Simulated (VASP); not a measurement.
Wanted: the native input for a VASP 6.6.1 run.

| Quantity | Value |
| --- | --- |
| Task | single point |
| Functional | PBEsol |
| Potentials or basis | VASP PAW PBE potentials, release 64 (Ti_sv, Si) |
| Cutoff | 520 eV |
| k mesh | 22 × 22 × 16 |
| Occupations | gaussian, width 0.15 eV |
| Spin | no spin polarisation |
| Dipole correction | no |
| Further INCAR settings | ALGO = Normal; EDIFF = 1e-06; NBANDS = 15 |

The structure of TiSi lies in POSCAR:

```
TiSi
1.0
    1.8567498179     -2.0662876276      0.0000000000
    1.8567498179      2.0662876276      0.0000000000
    0.0000000000      0.0000000000      3.7927044821
Ti Si
1 1
Direct
    0.5000000000      0.5000000000      0.0000000000
    0.0000000000      0.0000000000      0.5000000000
```

This cell differs from its parent crystal: strain +0.0300 x Voigt [1, 0, 0, 0, 0, 0].

These files were run (other wordings do the same):

INCAR

```
SYSTEM = TiSi
  PREC = Accurate
  ENCUT = 520
  EDIFF = 1E-6
  ISMEAR = 0
  SIGMA = 0.15
  LREAL = .FALSE.
  LASPH = .TRUE.
  NELM = 80
  ALGO = Normal
  ISIF = 2
  LWAVE = .FALSE.
  LCHARG = .FALSE.
  GGA = PS
  NBANDS = 15
```

KPOINTS

```
Automatic mesh
0
G
  22 22 16
  0 0 0
```

Potentials or basis: VASP PAW PBE potentials, release 64 (Ti_sv, Si).

Run with:

```sh
$ cat potpaw_PBE.64/Ti_sv/POTCAR potpaw_PBE.64/Si/POTCAR > POTCAR
$ mpirun -np 1 vasp_std > vasp.out
```

Results of the run:

```json
{
 "Pressure": "-4.1 GPa",
 "Band gap on the k mesh": "zero (bands 8 and 9 overlap by 1.69 eV)"
}
```

Caveat: the cell differs from its parent crystal (strain +0.0300 x Voigt [1, 0, 0, 0, 0, 0]); the cell stands under tension; the PAW data sets were made with another functional, which shifts forces and pressure a little.

It took 4.7 min on 1 thread of Intel Xeon 8481C, with other jobs on the host, peak memory 0.59 GiB.
